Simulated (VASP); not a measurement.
Input of a VASP 6.6.1 run:

POSCAR

```
KMnF3
1.0
    4.1874545069      0.0000000000      0.0000000000
    0.0000000000      4.1874545069      0.0000000000
    0.0000000000      0.0000000000      4.1874545069
K Mn F
1 1 3
Direct
    0.5000000000      0.5000000000      0.5000000000
    0.0000000000      0.0000000000      0.0000000000
    0.5000000000      0.0000000000      0.0000000000
    0.0000000000      0.5000000000      0.0000000000
    0.0000000000      0.0000000000      0.5000000000
```

Contents of INCAR.step1:

```
SYSTEM = KMnF3
PREC = Accurate
ENCUT = 660
ISMEAR = 0
SIGMA = 0.02
LREAL = .FALSE.
LASPH = .TRUE.
NELM = 200
ISPIN = 2
MAGMOM = 0 4.65 0 0 0
LMAXMIX = 4
NBANDS = 34
GGA = PE
ALGO = Normal
EDIFF = 1E-5
LWAVE = .TRUE.
LCHARG = .FALSE.
GGA_COMPAT = .FALSE.
```

Contents of INCAR.step2:

```
SYSTEM = KMnF3
PREC = Accurate
ENCUT = 660
EDIFF = 1E-6
ISMEAR = 0
SIGMA = 0.02
LREAL = .FALSE.
LASPH = .TRUE.
NELM = 200
ALGO = Normal
ISIF = 2
LWAVE = .FALSE.
LCHARG = .FALSE.
ISPIN = 2
MAGMOM = 0 4.65 0 0 0
LORBIT = 11
LMAXMIX = 4
METAGGA = R2SCAN
LMIXTAU = .TRUE.
NBANDS = 34
ISTART = 1
GGA_COMPAT = .FALSE.
```

The input KPOINTS:

```
regular mesh
0
G
  6 6 6
  0 0 0
```

Potentials or basis: VASP PAW PBE potentials, release 64 (K_sv, Mn_pv, F).

The run is started by

```console
$ cat potpaw_PBE.64/K_sv/POTCAR potpaw_PBE.64/Mn_pv/POTCAR potpaw_PBE.64/F/POTCAR > POTCAR
$ cp INCAR.step1 INCAR
$ mpirun -np 1 vasp_std > vasp.out
$ cp INCAR.step2 INCAR
$ mpirun -np 1 vasp_std > vasp.out
```

Task: Predict the pressure.

Result: -0.2 GPa.

Task: Predict the net moment.

Result: 5.00 μB per cell.

Caveat: the PAW data sets were made with another functional, which shifts forces and pressure a little; a cell with one magnetic atom can't hold antiferromagnetic order, which such compounds often take.

The r2SCAN single point behind this (5 atoms in its input) needed 11 min of wall time on one MPI rank of virtual AMD Turin. The host was shared with other jobs.
